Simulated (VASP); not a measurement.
# TiCo2 (Fd-3m) in VASP: single point with PBE

Aim: the single point of TiCo2 with PBE.

All numbers are computed with VASP 6.6.1; they aren't measurements. Logs are shortened: lines on timing, memory, paths and dates and some standing lists are left out, and cuts for length are marked.

### Step 1. The cell of the first run

The structure is cubic, space group Fd-3m (No. 227). The conventional cell has a = 6.658 Å, b = 6.658 Å, c = 6.658 Å, α = 90.00°, β = 90.00°, γ = 90.00°. Within 3.6 Å of Ti (site symmetry -43m) lie 12 Co at 2.76 Å and 4 Ti at 2.88 Å. Co (site symmetry -3m) has 6 Co at 2.35 Å and 6 Ti at 2.76 Å within 3.1 Å.

### Step 2. Single point, PBE, collinear spin, ferrimagnetic start

Contents of INCAR:

```
SYSTEM = TiCo2
PREC = Accurate ; ENCUT = 520
EDIFF = 1E-6 ; ISMEAR = 0
SIGMA = 0.1 ; LREAL = .FALSE.
LASPH = .TRUE. ; NELM = 150
ALGO = Fast ; ISIF = 2
LWAVE = .FALSE. ; LCHARG = .FALSE.
ISPIN = 2 ; MAGMOM = -0.3 -0.3 0.86 0.86 0.86 0.86
LORBIT = 11 ; LMAXMIX = 4
GGA = PE ; NBANDS = 43
```

Contents of KPOINTS:

```
Automatic mesh
0
G
  10 10 10
  0 0 0
```

Contents of POSCAR:

```
TiCo2
1.0
    0.0000000000      3.3288328674      3.3288328674
    3.3288328674      0.0000000000      3.3288328674
    3.3288328674      3.3288328674      0.0000000000
Ti Co
2 4
Direct
    0.5000000000      0.5000000000      0.5000000000
    0.7500000000      0.7500000000      0.7500000000
    0.1250000000      0.1250000000      0.1250000000
    0.6250000000      0.1250000000      0.1250000000
    0.1250000000      0.1250000000      0.6250000000
    0.1250000000      0.6250000000      0.1250000000
```

Potentials or basis: VASP PAW PBE potentials, release 64 (Ti_sv, Co).

Run with:

```sh
> cat potpaw_PBE.64/Ti_sv/POTCAR potpaw_PBE.64/Co/POTCAR > POTCAR
> mpirun -np 1 vasp_std > vasp.out
```

OUTCAR:

```text
SYSTEM = TiCo2
   PREC = Accurate
   ENCUT = 520
   EDIFF = 1E-6
   ISMEAR = 0
   LREAL = .FALSE.
   LASPH = .TRUE.
   NELM = 150
   ISIF = 2
   ISPIN = 2
   LORBIT = 11
   GGA = PE

 ion  position               nearest neighbor table
   1  0.500  0.500  0.500-   5 2.76   6 2.76   4 2.76   5 2.76   4 2.76   6 2.76   3 2.76   3 2.76
                             3 2.76   4 2.76   5 2.76   6 2.76   2 2.88   2 2.88   2 2.88   2 2.88
   2  0.750  0.750  0.750-   4 2.76   6 2.76   4 2.76   5 2.76   5 2.76   6 2.76   3 2.76   6 2.76
                             3 2.76   3 2.76   4 2.76   5 2.76   1 2.88   1 2.88   1 2.88   1 2.88
   3  0.125  0.125  0.125-   4 2.35   5 2.35   6 2.35   5 2.35   6 2.35   4 2.35   1 2.76   2 2.76
                             1 2.76   2 2.76   1 2.76   2 2.76
   4  0.625  0.125  0.125-   3 2.35   5 2.35   6 2.35   3 2.35   5 2.35   6 2.35   2 2.76   1 2.76
                             2 2.76   1 2.76   1 2.76   2 2.76
   5  0.125  0.125  0.625-   3 2.35   3 2.35   4 2.35   6 2.35   6 2.35   4 2.35   1 2.76   2 2.76
                             1 2.76   2 2.76   1 2.76   2 2.76
   6  0.125  0.625  0.125-   3 2.35   5 2.35   3 2.35   4 2.35   5 2.35   4 2.35   1 2.76   2 2.76
                             1 2.76   2 2.76   1 2.76   2 2.76

  LATTYP: Found a face centered cubic cell.
 ALAT       =     6.6576657348

  Lattice vectors:

 A1 = (   0.0000000000,   3.3288328674,   3.3288328674)
 A2 = (   3.3288328674,   0.0000000000,   3.3288328674)
 A3 = (   3.3288328674,   3.3288328674,   0.0000000000)

Analysis of symmetry for initial positions (statically):
=====================================================================
 Subroutine PRICEL returns:
 Original cell was already a primitive cell.

 Routine SETGRP: Setting up the symmetry group for a
 face centered cubic supercell.

 Subroutine GETGRP returns: Found 48 space group operations
 (whereof 24 operations were pure point group operations)
 out of a pool of 48 trial point group operations.

The static configuration has the point symmetry T_d .
 The point group associated with its full space group is O_h .

Analysis of symmetry for dynamics (positions and initial velocities):
=====================================================================
 Subroutine PRICEL returns:
 Original cell was already a primitive cell.

 Routine SETGRP: Setting up the symmetry group for a
 face centered cubic supercell.

 Subroutine GETGRP returns: Found 48 space group operations
 (whereof 24 operations were pure point group operations)
 out of a pool of 48 trial point group operations.

The dynamic configuration has the point symmetry T_d .
 The point group associated with its full space group is O_h .

Analysis of structural, dynamic, and magnetic symmetry:
=====================================================================
[... 162 lines left out ...]
  ext. energy  EPLUGINS =         0.00000000
  ---------------------------------------------------
  free energy    TOTEN  =       -45.68019079 eV

  energy without entropy =      -45.63657899  energy(sigma->0) =      -45.65838489

 E-fermi :  10.0992     XC(G=0): -12.8924

 val. band max:       10.0975519024   @ k =   0.2000   0.0000   0.0000
 cond. band min:      10.1046908218   @ k =  -0.3000   0.4000   0.1000
 fundamental gap:      0.0071389195
 Fermi energy:        10.0991906299

 spin component 1

 k-point     1 :       0.0000    0.0000    0.0000
  band No.  band energies     occupation
      1     -46.9751      1.00000
      2     -46.8869      1.00000
      3     -23.2680      1.00000
      4     -23.2680      1.00000
      5     -23.2680      1.00000
      6     -23.0737      1.00000
[... 1069 lines left out ...]
     41      13.1995      0.00000
     42      13.2581      0.00000

 [... further k-points ...]

 spin component 2

 k-point     1 :       0.0000    0.0000    0.0000
  band No.  band energies     occupation
      1     -47.1293      1.00000
      2     -47.0408      1.00000
      3     -23.4244      1.00000
      4     -23.4244      1.00000
      5     -23.4244      1.00000
      6     -23.2291      1.00000
[... 1069 lines left out ...]
     41      13.1755      0.00000
     42      13.2384      0.00000

 [... further k-points ...]

 [bands above 42 left out]

------------------------ aborting loop because EDIFF is reached ----------------------------------------

  FORCE on cell =-STRESS in cart. coord.  units (eV):
  Direction    XX          YY          ZZ          XY          YZ          ZX
  --------------------------------------------------------------------------------------
  -------------------------------------------------------------------------------------
  Total       -0.7257850     -0.7257850     -0.7257850     -0.0000000      0.0000000      0.0000000
  in kB      -15.7620471    -15.7620471    -15.7620471     -0.0000000      0.0000000      0.0000000
  external PRESSURE =     -15.7620471 kB  Pullay stress =       0.0000000 kB

 VOLUME and BASIS-vectors are now :
 -----------------------------------------------------------------------------
  energy-cutoff  :      520.00
  volume of cell :       73.77
      direct lattice vectors                 reciprocal lattice vectors
     0.000000000  3.328832867  3.328832867    -0.150202795  0.150202795  0.150202795
     3.328832867  0.000000000  3.328832867     0.150202795 -0.150202795  0.150202795
     3.328832867  3.328832867  0.000000000     0.150202795  0.150202795 -0.150202795

 POSITION                                       TOTAL-FORCE (eV/Angst)
 -----------------------------------------------------------------------------------
      3.32883      3.32883      3.32883         0.000000      0.000000      0.000000
      4.99325      4.99325      4.99325        -0.000000     -0.000000     -0.000000
      0.83221      0.83221      0.83221         0.000000     -0.000000     -0.000000
      0.83221      2.49662      2.49662         0.000000     -0.000000     -0.000000
      2.49662      2.49662      0.83221         0.000000     -0.000000     -0.000000
      2.49662      0.83221      2.49662         0.000000     -0.000000     -0.000000
 -----------------------------------------------------------------------------------
    total drift:                                0.000000      0.000000      0.000000

  FREE ENERGIE OF THE ION-ELECTRON SYSTEM (eV)
  ---------------------------------------------------
  free  energy   TOTEN  =       -45.6801907912 eV

  energy  without entropy=      -45.6365789908  energy(sigma->0) =      -45.65838489

 total charge

# of ion       s       p       d       tot
------------------------------------------
    1        2.221   6.150   1.828  10.199
    2        2.221   6.150   1.828  10.199
    3        0.542   0.565   7.319   8.427
    4        0.542   0.565   7.319   8.427
    5        0.542   0.565   7.319   8.427
    6        0.542   0.565   7.319   8.427
--------------------------------------------------
tot          6.611  14.561  32.933  54.105

 magnetization (x)

# of ion       s       p       d       tot
------------------------------------------
    1       -0.002  -0.012  -0.158  -0.172
    2       -0.002  -0.012  -0.158  -0.172
    3        0.000  -0.005   0.438   0.433
    4        0.000  -0.005   0.438   0.433
    5        0.000  -0.005   0.438   0.433
    6        0.000  -0.005   0.438   0.433
--------------------------------------------------
tot         -0.004  -0.043   1.437   1.390
```

It took 6.3 min on 1 thread of Intel Xeon 6975P-C (Granite Rapids), shared host; peak memory 0.38 GiB.

Results:

| Property | Result |
| --- | --- |
| Free energy | -45.6802 eV |
| Pressure | -1.6 GPa |
| Net moment | 1.27 μB per cell |
| Site moments | Ti -0.17; Co +0.43 μB |
| Valence electrons inside the program's atomic spheres | Ti 10.20; Co 8.43 |
